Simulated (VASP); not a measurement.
# Al2BN3 (P6_3/mmc) in VASP: relaxation of cell and atoms with PBE

Aim: the relaxation of cell and atoms of Al2BN3 with PBE.

All numbers are computed with VASP 6.6.1; they aren't measurements. Logs are shortened: lines on timing, memory, paths and dates and some standing lists are left out, and cuts for length are marked.

### Step 1. The cell of the first run

The structure is hexagonal, space group P6_3/mmc (No. 194). The conventional cell has a = 2.969 Å, b = 2.969 Å, c = 27.640 Å, α = 90.00°, β = 90.00°, γ = 120.00°. Al (site symmetry 3m) has 3 N at 1.71 Å within 2.3 Å. B (site symmetry -6m2) has 3 N at 1.71 Å within 2.3 Å. N (site symmetry 3m) has 3 Al at 1.71 Å within 2.3 Å. N (site symmetry -6m2) has 3 B at 1.71 Å within 2.3 Å.

### Step 2. Relaxation of cell and atoms, PBE

INCAR

```
SYSTEM = Al2BN3
ALGO     = Normal         ! electronic algorithm
EDIFF    = 1E-6           ! SCF threshold, eV
EDIFFG   = -0.01          ! ionic threshold
ENCUT    = 600            ! plane-wave cutoff, eV
GGA      = PE             ! functional
IBRION   = 2              ! ionic algorithm
ISIF     = 3              ! what is computed and relaxed
ISMEAR   = 0              ! smearing method
LASPH    = .True.         ! aspherical terms in the spheres
LCHARG   = .False.        ! write CHGCAR
LREAL    = .False.        ! projectors in reciprocal space
LWAVE    = .False.        ! write WAVECAR
NELM     = 100            ! most SCF steps
NSW      = 100            ! ionic steps
PREC     = Accurate       ! precision mode
SIGMA    = 0.02           ! smearing width, eV
```

KPOINTS

```
k-points
0
Gamma
  12 12 1
  0 0 0
```

POSCAR

```
Al2BN3
1.0
    2.9693111336      0.0000000000      0.0000000000
   -1.4846555668      2.5714988735      0.0000000000
    0.0000000000      0.0000000000     27.6404136001
Al B N
4 2 6
Direct
    0.6666666667      0.3333333333      0.0813913189
    0.6666666667      0.3333333333      0.4186086811
    0.3333333333      0.6666666667      0.9186086811
    0.3333333333      0.6666666667      0.5813913189
    0.6666666667      0.3333333333      0.7500000000
    0.3333333333      0.6666666667      0.2500000000
    0.0000000000      0.0000000000      0.0814846298
    0.0000000000      0.0000000000      0.4185153702
    0.0000000000      0.0000000000      0.7500000000
    0.0000000000      0.0000000000      0.9185153702
    0.0000000000      0.0000000000      0.2500000000
    0.0000000000      0.0000000000      0.5814846298
```

Potentials or basis: VASP PAW PBE potentials, release 64 (Al, B, N).

Run with:

```console
> cat potpaw_PBE.64/Al/POTCAR potpaw_PBE.64/B/POTCAR potpaw_PBE.64/N/POTCAR > POTCAR
> mpirun -np 1 vasp_std > vasp.out
```

OUTCAR:

```text
SYSTEM = Al2BN3
   EDIFF = 1E-6
   EDIFFG = -0.01
   ENCUT = 600
   GGA = PE
   IBRION = 2
   ISIF = 3
   ISMEAR = 0
   LASPH = .True.
   LREAL = .False.
   NELM = 100
   NSW = 100
   PREC = Accurate

 ion  position               nearest neighbor table
   1  0.667  0.333  0.081-   7 1.71   7 1.71   7 1.71
   2  0.667  0.333  0.419-   8 1.71   8 1.71   8 1.71
   3  0.333  0.667  0.919-  10 1.71  10 1.71  10 1.71
   4  0.333  0.667  0.581-  12 1.71  12 1.71  12 1.71
   5  0.667  0.333  0.750-   9 1.71   9 1.71   9 1.71
   6  0.333  0.667  0.250-  11 1.71  11 1.71  11 1.71
   7  0.000  0.000  0.081-   1 1.71   1 1.71   1 1.71
   8  0.000  0.000  0.419-   2 1.71   2 1.71   2 1.71
   9  0.000  0.000  0.750-   5 1.71   5 1.71   5 1.71
  10  0.000  0.000  0.919-   3 1.71   3 1.71   3 1.71
  11  0.000  0.000  0.250-   6 1.71   6 1.71   6 1.71
  12  0.000  0.000  0.581-   4 1.71   4 1.71   4 1.71

  LATTYP: Found a hexagonal cell.
 ALAT       =     2.9693111336
 C/A-ratio  =     9.3086956390

  Lattice vectors:

 A1 = (   2.9693111336,   0.0000000000,   0.0000000000)
 A2 = (  -1.4846555668,   2.5714988735,   0.0000000000)
 A3 = (   0.0000000000,   0.0000000000,  27.6404136001)

Analysis of symmetry for initial positions (statically):
=====================================================================
 Subroutine PRICEL returns:
 Original cell was already a primitive cell.

 Routine SETGRP: Setting up the symmetry group for a
 hexagonal supercell.

 Subroutine GETGRP returns: Found 24 space group operations
 (whereof 12 operations were pure point group operations)
 out of a pool of 24 trial point group operations.

The static configuration has the point symmetry D_3d.
 The point group associated with its full space group is D_6h.

Analysis of symmetry for dynamics (positions and initial velocities):
=====================================================================
 Subroutine PRICEL returns:
 Original cell was already a primitive cell.

 Routine SETGRP: Setting up the symmetry group for a
 hexagonal supercell.

 Subroutine GETGRP returns: Found 24 space group operations
 (whereof 12 operations were pure point group operations)
 out of a pool of 24 trial point group operations.

The dynamic configuration has the point symmetry D_3d.
 The point group associated with its full space group is D_6h.

 Subroutine INISYM returns: Found 24 space group operations
 (whereof 12 operations are pure point group operations),
 and found     1 'primitive' translations

----------------------------------------------------------------------------------------

                                     Primitive cell

  volume of cell :     211.0506

  direct lattice vectors                    reciprocal lattice vectors
     2.969311134  0.000000000  0.000000000     0.336778450  0.194439129  0.000000000
    -1.484655567  2.571498873  0.000000000     0.000000000  0.388878257  0.000000000
     0.000000000  0.000000000 27.640413600     0.000000000  0.000000000  0.036178909

  length of vectors
     2.969311134  2.969311134 27.640413600     0.388878257  0.388878257  0.036178909

  position of ions in fractional coordinates (direct lattice)
     0.666666667  0.333333333  0.081391319
     0.666666667  0.333333333  0.418608681
     0.333333333  0.666666667  0.918608681
     0.333333333  0.666666667  0.581391319
     0.666666667  0.333333333  0.750000000
     0.333333333  0.666666667  0.250000000
     0.000000000  0.000000000  0.081484630
     0.000000000  0.000000000  0.418515370
     0.000000000  0.000000000  0.750000000
     0.000000000  0.000000000  0.918515370
     0.000000000  0.000000000  0.250000000
     0.000000000  0.000000000  0.581484630

  ion indices of the primitive-cell ions
   primitive index   ion index
                 1           1
                 2           2
                 3           3
                 4           4
                 5           5
                 6           6
                 7           7
                 8           8
                 9           9
                10          10
                11          11
                12          12

----------------------------------------------------------------------------------------

 KPOINTS: k-points

Automatic generation of k-mesh.
 Grid dimensions read from file:
 generate k-points for:   12   12    1

 Generating k-lattice:

  Cartesian coordinates                     Fractional coordinates (reciprocal lattice)
     0.028064871  0.016203261  0.000000000     0.083333333  0.000000000  0.000000000
     0.000000000  0.032406521  0.000000000     0.000000000  0.083333333  0.000000000
     0.000000000  0.000000000  0.036178909     0.000000000  0.000000000  1.000000000

  Length of vectors
     0.032406521  0.032406521  0.036178909

  Shift w.r.t. Gamma in fractional coordinates (k-lattice)
     0.000000000  0.000000000  0.000000000

 Subroutine IBZKPT returns following result:
 ===========================================

 Found     19 irreducible k-points:

 Following reciprocal coordinates:
            Coordinates               Weight
  0.000000  0.000000  0.000000      1.000000
  0.083333 -0.000000  0.000000      6.000000
  0.166667 -0.000000  0.000000      6.000000
  0.250000  0.000000  0.000000      6.000000
  0.333333 -0.000000  0.000000      6.000000
  0.416667  0.000000  0.000000      6.000000
[... 11 lines left out ...]
  0.333333  0.250000  0.000000     12.000000
  0.333333  0.333333  0.000000      2.000000
   k-points           NKPTS =     19   k-points in BZ     NKDIM =     19   number of bands    NBANDS=     31
   number of dos      NEDOS =    301   number of ions     NIONS =     12
   total plane-waves  NPLWV = 129024
   dimension x,y,z NGX =    24 NGY =   24 NGZ =  224
   dimension x,y,z NGXF=    48 NGYF=   48 NGZF=  448
   ions per type =               4   2   6
   NGX,Y,Z   is equivalent  to a cutoff of  13.44, 13.44, 13.47 a.u.
   NGXF,Y,Z  is equivalent  to a cutoff of  26.87, 26.87, 26.95 a.u.
 SYSTEM =  Al2BN3
   PREC   = accura    normal or accurate (medium, high low for compatibility)
   ISTART =      0    job   : 0-new  1-cont  2-samecut
   ICHARG =      2    charge: 1-file 2-atom 10-const
   ISPIN  =      1    spin polarized calculation?
   LNONCOLLINEAR =      F non collinear calculations
   LSORBIT =      F    spin-orbit coupling
   LASPH  =      T    aspherical Exc in radial PAW
   ENCUT  =  600.0 eV  44.10 Ry    6.64 a.u.   5.93  5.93 55.20*2*pi/ulx,y,z
   NELM   =    100;   NELMIN=  2; NELMDL= -5     # of ELM steps
   EDIFF  = 0.1E-05   stopping-criterion for ELM
   LREAL  =      F    real-space projection
   EDIFFG = -.1E-01   stopping-criterion for IOM
   NSW    =    100    number of steps for IOM
   IBRION =      2    ionic relax: 0-MD 1-quasi-New 2-CG
   NFREE  =      1    steps in history (QN), initial steepest desc. (CG)
   ISIF   =      3    stress and relaxation
   ISYM   =      2    0-nonsym 1-usesym 2-fastsym
   POTIM  = 0.5000    time-step for ionic-motion
   TEBEG  =    0.0;   TEEND  =   0.0 temperature during run
   PSTRESS=    0.0 pullay stress
   NELECT =      48.0000    total number of electrons
   NUPDOWN=      -1.0000    fix difference up-down
   EMIN   =  10.00;   EMAX   =-10.00  energy-range for DOS
   EFERMI =   0.00;   METHOD = LEGACY
   ISMEAR =     0;   SIGMA  =   0.02  broadening in eV -4-tet -1-fermi 0-gaus
   EFERMI_NEDOS =   21; number of points for ismear=-14 and -15
   IALGO  =     38    algorithm
   IMIX   =      4    mixing-type and parameters
     AMIX     =   0.40;   BMIX     =  1.00
     AMIX_MAG =   1.60;   BMIX_MAG =  1.00
  volume/ion in A,a.u.               =      17.59       118.69
  Fermi-wavevector in a.u.,A,eV,Ry     =   0.999293  1.888391 13.586607  0.998587
  Thomas-Fermi vector in A             =   2.131574
   LORBIT       =      0    0 simple, 1 ext, 2 COOP (PROOUT), +10 PAW based schemes
   GGA     = PE    functional components
   LHFCALC =     F    Hartree Fock is set to
   AEXX    =    0.0000 exact exchange contribution
   IVDW    =     0    specifies the selected vdW correction
   LEPSILON=     F    determine dielectric tensor
   LRPA    =     F    only Hartree local field effects (RPA)
 conjugate gradient relaxation of ions
 non-spin polarized calculation
 Gauss-broadening in eV      SIGMA  =   0.02
  energy-cutoff  :      600.00
  volume of cell :      211.05
 maximum number of plane-waves:      7104
 NGX is ok and might be reduce to    24

 number of electron      48.0000008 magnetization

 Free energy of the ion-electron system (eV)
  ---------------------------------------------------
  ext. energy  EPLUGINS =         0.00000000
  ---------------------------------------------------
  free energy    TOTEN  =       -84.29792492 eV

  energy without entropy =      -84.29792492  energy(sigma->0) =      -84.29792492

 E-fermi :   0.7784     XC(G=0):  -7.6259

 val. band max:        0.6604575888   @ k =   0.3333   0.3333   0.0000
 cond. band min:       2.9295432381   @ k =   0.0000   0.0000   0.0000
 fundamental gap:      2.2690856493
 Fermi energy:         0.7783622467

 k-point     1 :       0.0000    0.0000    0.0000
  band No.  band energies     occupation
      1     -15.3107      2.00000
      2     -15.3107      2.00000
      3     -13.5016      2.00000
      4     -13.5016      2.00000
      5     -13.4825      2.00000
      6     -13.4824      2.00000
[... 23 lines left out ...]
     30       5.1112      0.00000
     31       6.3975      0.00000
[... 581 lines left out ...]
      1     -13.2848      2.00000
      2     -13.2847      2.00000
      3     -11.5439      2.00000
      4     -11.5439      2.00000
      5     -11.5365      2.00000
      6     -11.5364      2.00000
[... 23 lines left out ...]
     30       7.2377      0.00000
     31       8.0774      0.00000

------------------------ aborting loop because EDIFF is reached ----------------------------------------

  FORCE on cell =-STRESS in cart. coord.  units (eV):
  Direction    XX          YY          ZZ          XY          YZ          ZX
  --------------------------------------------------------------------------------------
  -------------------------------------------------------------------------------------
  Total        0.0336822      0.0336822     -0.0982408      0.0000000      0.0000000      0.0000000
  in kB        0.2556962      0.2556962     -0.7457888      0.0000000      0.0000000      0.0000000
  external PRESSURE =      -0.0781321 kB  Pullay stress =       0.0000000 kB

 VOLUME and BASIS-vectors are now :
 -----------------------------------------------------------------------------
  energy-cutoff  :      600.00
  volume of cell :      211.05
      direct lattice vectors                 reciprocal lattice vectors
     2.969311134  0.000000000  0.000000000     0.336778450  0.194439129  0.000000000
    -1.484655567  2.571498873  0.000000000     0.000000000  0.388878257  0.000000000
     0.000000000  0.000000000 27.640413600     0.000000000  0.000000000  0.036178909

 POSITION                                       TOTAL-FORCE (eV/Angst)
 -----------------------------------------------------------------------------------
      1.48466      0.85717      2.24969        -0.000000      0.000000      0.000093
      1.48466      0.85717     11.57052         0.000000     -0.000000     -0.000093
     -0.00000      1.71433     25.39072         0.000000     -0.000000     -0.000093
     -0.00000      1.71433     16.06990         0.000000      0.000000      0.000093
      1.48466      0.85717     20.73031        -0.000000      0.000000      0.000000
     -0.00000      1.71433      6.91010         0.000000     -0.000000      0.000000
      0.00000      0.00000      2.25227        -0.000000     -0.000000      0.000072
      0.00000      0.00000     11.56794        -0.000000      0.000000     -0.000072
      0.00000      0.00000     20.73031        -0.000000     -0.000000      0.000000
      0.00000      0.00000     25.38814        -0.000000     -0.000000     -0.000072
      0.00000      0.00000      6.91010        -0.000000      0.000000      0.000000
      0.00000      0.00000     16.07248        -0.000000     -0.000000      0.000072
 -----------------------------------------------------------------------------------
    total drift:                               -0.000000      0.000000     -0.000000

  FREE ENERGIE OF THE ION-ELECTRON SYSTEM (eV)
  ---------------------------------------------------
  free  energy   TOTEN  =       -84.2979249230 eV

  energy  without entropy=      -84.2979249230  energy(sigma->0) =      -84.29792492

 reached required accuracy - stopping structural energy minimisation
```

Run time: 2.8 min. Hardware: 1 thread of Intel Xeon 8481C, shared host; peak memory 0.43 GiB.

Results:

```yaml
Free_energy: -84.2979 eV
Pressure_after_relaxing: 0.0 GPa
Band_gap_on_the_k_mesh: 2.27 eV (least direct gap 2.39 eV)
```

Final structure:
```
Al B N
1.0
     2.96931    0.00000    0.00000
    -1.48466    2.57150    0.00000
     0.00000    0.00000   27.64041
Al B N
4 2 6
Direct
  0.66667 0.33333 0.08139
  0.66667 0.33333 0.41861
  0.33333 0.66667 0.91861
  0.33333 0.66667 0.58139
  0.66667 0.33333 0.75000
  0.33333 0.66667 0.25000
  0.00000 0.00000 0.08148
  0.00000 0.00000 0.41852
  0.00000 0.00000 0.75000
  0.00000 0.00000 0.91852
  0.00000 0.00000 0.25000
  0.00000 0.00000 0.58148
```

Levels at points of the mesh, in eV from the valence-band top:
| k point | band 21 | band 22 | band 23 | band 24 | band 25 | band 26 | band 27 | band 28 |
| --- | --- | --- | --- | --- | --- | --- | --- | --- |
| (0.00, 0.00, 0.00) | -0.58 | -0.58 | -0.58 | -0.58 | 2.27 | 2.47 | 2.94 | 3.29 |
| (0.50, 0.00, 0.00) | -0.49 | -0.48 | -0.32 | -0.32 | 2.64 | 2.65 | 4.14 | 4.15 |
